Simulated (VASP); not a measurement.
System: Ag, in a box.

```
CELL_PARAMETERS angstrom
10.50000 0.00000 0.00000
0.00000 11.00000 0.00000
0.00000 0.00000 11.50000
ATOMIC_POSITIONS crystal
Ag 0.50000 0.50455 0.50000
```

Base run:

| Property | Result |
| --- | --- |
| Program | VASP 6.6.1 |
| Functional | PBEsol |
| Potentials or basis | VASP PAW PBE potentials, release 64 (Ag) |
| Cutoff | 400 eV |
| k mesh | 1 × 1 × 1 |
| Occupations | gaussian, width 0.005 eV |
| Spin | collinear spin |
| Starting moments | [0.5] μB |

Its results: gap between the frontier levels 0.87 eV; net moment 1.00 μB per cell; site moments Ag +0.34 μB.

The run is repeated on the same cell with these changes: functional from PBEsol to RPBE. What comes out?

Gap between the frontier levels 0.73 eV; net moment 1.00 μB per cell; site moments Ag +0.35 μB.

Wall-clock times: PBEsol single point, 2.6 min; RPBE single point, 3.2 min. They ran on one MPI rank of Intel Xeon (Emerald Rapids). This isn't a like-for-like benchmark. The hosts were shared, so the times are rough.
